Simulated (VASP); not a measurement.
Set up this calculation in VASP 6.6.1, as the native input.

```yaml
Task: single point
Functional: PBE
Potentials_or_basis: VASP PAW PBE potentials, release 64 (C)
Cutoff: 520 eV
k_mesh: 16 × 16 × 16
Occupations: fermi-dirac, width 0.03 eV
Spin: no spin polarisation
Dipole_correction: no
Further_INCAR_settings: ALGO = Normal; EDIFF = 1e-06; NBANDS = 8
```

The structure of C lies in POSCAR:

```
C
1.0
   -1.2077519662      1.2077519662      1.1840705551
    1.2077519662     -1.2077519662      1.1840705551
    1.1603891440      1.1603891440     -1.1840705551
C
1
Direct
    0.0000000000      0.0000000000      0.0000000000
```

This cell differs from its parent crystal: xy shear strain of -4 %.

One way to write it, as run:

INCAR

```
PREC     = Accurate       # precision mode
ENCUT    = 520            # plane-wave cutoff, eV
EDIFF    = 1E-6           # SCF threshold, eV
ISMEAR   = -1             # smearing method
SIGMA    = 0.03           # smearing width, eV
LREAL    = F              # projectors in reciprocal space
LASPH    = T              # aspherical terms in the spheres
NELM     = 100            # most SCF steps
ALGO     = Normal         # electronic algorithm
ISIF     = 2              # what is computed and relaxed
LWAVE    = F              # write WAVECAR
LCHARG   = T              # write CHGCAR
GGA      = PE             # functional
LELF     = T              # ELF
LVHAR    = T            
NBANDS   = 8              # bands
```

KPOINTS

```
regular mesh
0
Gamma
  16 16 16
```

Potentials or basis: VASP PAW PBE potentials, release 64 (C).

Run with:

```console
$ cat potpaw_PBE.64/C/POTCAR > POTCAR
$ mpirun -np 1 vasp_std > vasp.out
```

Results of the run:

| Quantity | Value |
| --- | --- |
| Pressure | 1.0 GPa |
| Band gap on the k mesh | zero (band 2 reaches 17.27 eV, above the bottom of band 3 at 3.75 eV) |

Caveat: the cell differs from its parent crystal (xy shear strain of -4 %).

It took 7.9 s on 1 thread of Intel(R) Xeon(R) Platinum 8488C (Sapphire Rapids), with other jobs on the host, peak memory 0.13 GiB.
